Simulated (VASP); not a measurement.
Input of a VASP 6.6.1 run:

File INCAR:

```
SYSTEM = CoPtO2
PREC = Accurate
ENCUT = 520
EDIFF = 1E-7
ISMEAR = 0
SIGMA = 0.15
LREAL = .False.
LASPH = .True.
NELM = 60
ALGO = Normal
ISIF = 2
LWAVE = .False.
LCHARG = .False.
GGA = PE
NBANDS = 24
```

The input KPOINTS:

```
Automatic mesh
0
Gamma
  18 18 18
  0 0 0
```

The input POSCAR:

```
CoPtO2
1.0
    1.4059840539      0.8117452720      6.1399172004
   -1.4059840539      0.8117452720      6.1399172004
    0.0000000000     -1.6234905440      6.1399172004
Co Pt O
1 1 2
Direct
    0.5000000000      0.5000000000      0.5000000000
    0.0000000000      0.0000000000      0.0000000000
    0.8876528272      0.8876528272      0.8876528272
    0.1123471728      0.1123471728      0.1123471728
```

Potentials or basis: VASP PAW PBE potentials, release 64 (Co, Pt, O).

Launch:

```sh
$ cat potpaw_PBE.64/Co/POTCAR potpaw_PBE.64/Pt/POTCAR potpaw_PBE.64/O/POTCAR > POTCAR
$ mpirun -np 1 vasp_std > vasp.out
```

(1) Predict the band gap on the k mesh.

(2) Predict the largest force.

## Answers

(1) zero (an odd number of electrons rules out a gap without spin polarisation).

(2) 0.398 eV/Å.

Caveat: the cell differs from its parent crystal (strain -0.015 along x and y, +0.030 along z); spin-orbit coupling is left out, which moves the levels of the heavy elements; an odd number of electrons without spin polarisation forces a metal; a magnetic or distorted state may lie lower; the run has no spin polarisation; semilocal functionals often make such compounds metallic where correlation or magnetic order opens a gap, which also shifts bond lengths.

Cost: the PBE single point behind this (4 atoms in its input) took 29 min on one MPI rank of AMD EPYC 9R45 (Zen 5). The host was shared, so the time is rough.
